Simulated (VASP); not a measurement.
## SiS2: electric field gradients with r2SCAN

The system is SiS2.

```
Si S
1.0
     6.42398    0.00000    0.00000
     0.00000    7.94686    0.00000
    -1.42981    0.00000    5.70307
Si S
4 8
Direct
  0.11659 0.36453 0.61257
  0.88341 0.86453 0.88743
  0.88341 0.63547 0.38743
  0.11659 0.13547 0.11257
  0.22138 0.60322 0.51438
  0.77862 0.10322 0.98562
  0.77862 0.39678 0.48562
  0.22138 0.89678 0.01438
  0.24227 0.14644 0.48416
  0.75773 0.64644 0.01584
  0.75773 0.85356 0.51584
  0.24227 0.35356 0.98416
```

* Program: VASP 6.6.1
* Task: electric field gradients
* Functional: r2SCAN
* Potentials or basis: VASP PAW PBE potentials, release 64 (Si, S)
* Cutoff: 520 eV
* k mesh: 5 × 4 × 5
* Occupations: fermi-dirac, width 0.02 eV
* Spin: no spin polarisation
* Dipole correction: no
* Further INCAR settings: ALGO = Normal; EDIFF = 1e-08; NBANDS = 44

```json
{
  "Pressure": "0.0 GPa",
  "Largest force": "0.017 eV/Å",
  "Band gap on the k mesh": "3.66 eV (least direct gap 3.85 eV)",
  "Largest electric field gradient by atom": "Si +7.7; S -124.5, -131.2 (each value once) V/Å²"
}
```

Forces in eV/Å, atoms in the order of the input:
```
Si  -0.004  0.015 -0.004
Si   0.004  0.015  0.004
Si   0.004 -0.015  0.004
Si  -0.004 -0.015 -0.004
S   -0.007  0.001  0.001
S    0.007  0.001 -0.001
S    0.007 -0.001 -0.001
S   -0.007 -0.001  0.001
S    0.000 -0.015 -0.002
S    0.000 -0.015  0.002
S    0.000  0.015  0.002
S    0.000  0.015 -0.002
```

Levels at points of the mesh, in eV from the valence-band top:
```
           k point  band 29  band 30  band 31  band 32  band 33  band 34  band 35  band 36
(0.00, 0.00, 0.00)    -0.30    -0.27    -0.22    -0.19     3.66     4.55     4.57     4.70
(0.00, 0.50, 0.00)    -0.56    -0.56    -0.19    -0.19     4.24     4.24     4.96     4.96
```

Electric field gradients, principal values (V/Å²):
```csv
atom,least,middle,greatest (by size)
1 Si,-1.132,-6.615,7.747
2 Si,-1.132,-6.615,7.747
3 Si,-1.132,-6.615,7.747
4 Si,-1.132,-6.615,7.747
5 S,20.509,103.959,-124.468
6 S,20.509,103.959,-124.468
7 S,20.509,103.959,-124.468
8 S,20.509,103.959,-124.468
9 S,15.838,115.321,-131.159
10 S,15.838,115.321,-131.159
11 S,15.838,115.321,-131.159
12 S,15.838,115.321,-131.159
```

Wall time 16 min on 1 thread of Intel(R) Xeon(R) 6975P-C (Granite Rapids), with other jobs on the host, peak memory 0.58 GiB.

Caveat: without QUAD_EFG the Cq values of the log hold for a quadrupole moment of 1 mb, not for the nuclei; the PAW data sets were made with another functional, which shifts forces and pressure a little. A k mesh can miss the band edges.
